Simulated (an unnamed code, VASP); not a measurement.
# One calculation of SnH2, two programs

```
Sn H
1.0
     3.13430   -0.01396   -0.03760
    -1.57924    2.73270    0.04539
    -0.19984    0.16321   16.75125
Sn H
2 4
Direct
  0.00888 0.99808 0.99979
  0.98284 0.00099 0.49790
  0.01117 0.02686 0.22893
  0.99101 0.00064 0.72547
  0.99130 0.97706 0.27000
  0.01480 0.99637 0.77791
```

Change from the starting cell: cell x2, atoms moved at random (sigma 0.05 Å) and cell strained at random (1.5 %), then relaxed without symmetry.

Alike in both runs: task relaxation of cell and atoms; functional PBE; k mesh 6 × 6 × 2; occupations gaussian, width 0.2 eV; no spin polarisation.

|  | VASP | unnamed code |
| --- | --- | --- |
| version | VASP 6.6.1 | unnamed code |
| potentials or method | VASP PAW PBE potentials, release 64 (Sn_d, H) | scalar-relativistic, plane waves, PAW |
| plane-wave cutoff (eV) | 600 | 420 |
| valence electrons in the cell | 32 | 32 |

The unnamed code gave:

- gap on the k mesh at the Fermi level, each at its own relaxed structure (eV): none
- relaxed volume (Å³/atom): 24.67
- relaxed length of the cell vector where the two differ most in proportion (Å): 17.382

Question: Which values does VASP return?

Answer: gap on the k mesh at the Fermi level, each at its own relaxed structure (eV): none; relaxed volume (Å³/atom): 23.99; relaxed length of the cell vector where the two differ most in proportion (Å): 16.634.

A gap of «none» marks a metal or a gap that the smearing closes.

The k mesh is coarse, so the values compare programs but aren't converged.

Run times:

- unnamed code: 295 s of wall time on 1 thread of an Arm Neoverse V1, started by `dft run input.yaml --threads 1 --pin off --max-ram 2560MiB --backend cpu --events-out ev --progress --plain --runs-dir out`.

Each run was timed once on a host shared with other jobs, which can slow it. The unnamed code's time covers its whole relaxation, of 27 steps. The unnamed code was a development build. These times show the scale of the cost.
